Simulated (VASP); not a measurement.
A run of VASP 6.6.1:

File INCAR:

```
SYSTEM = Cu
PREC = Accurate ; ENCUT = 520
EDIFF = 1E-8 ; ISMEAR = -1
SIGMA = 0.03 ; LREAL = .FALSE.
LASPH = .TRUE. ; NELM = 100
ALGO = Normal ; ISIF = 2
LWAVE = .FALSE. ; LCHARG = .FALSE.
GGA = PE ; LEFG = .TRUE.
NBANDS = 12
```

The input KPOINTS:

```
regular mesh
0
G
  20 20 20
  0 0 0
```

The input POSCAR:

```
Cu
1.0
    0.0000000000      1.8027035214      1.8027035214
    1.8027035214      0.0000000000      1.8027035214
    1.8027035214      1.8027035214      0.0000000000
Cu
1
Direct
    0.0000000000      0.0000000000      0.0000000000
```

Potentials or basis: VASP PAW PBE potentials, release 64 (Cu).

Command:

```bash
$ cat potpaw_PBE.64/Cu/POTCAR > POTCAR
$ mpirun -np 1 vasp_std > vasp.out
```

Hardware: 1 thread of Intel Xeon 8259CL, with other jobs on the host.

Problem. Estimate the wall time of this run.

Solution. It took 54 s on 1 thread of Intel Xeon 8259CL, on a shared host, peak memory 0.15 GiB. Counts: scf iterations 14, k points 256.
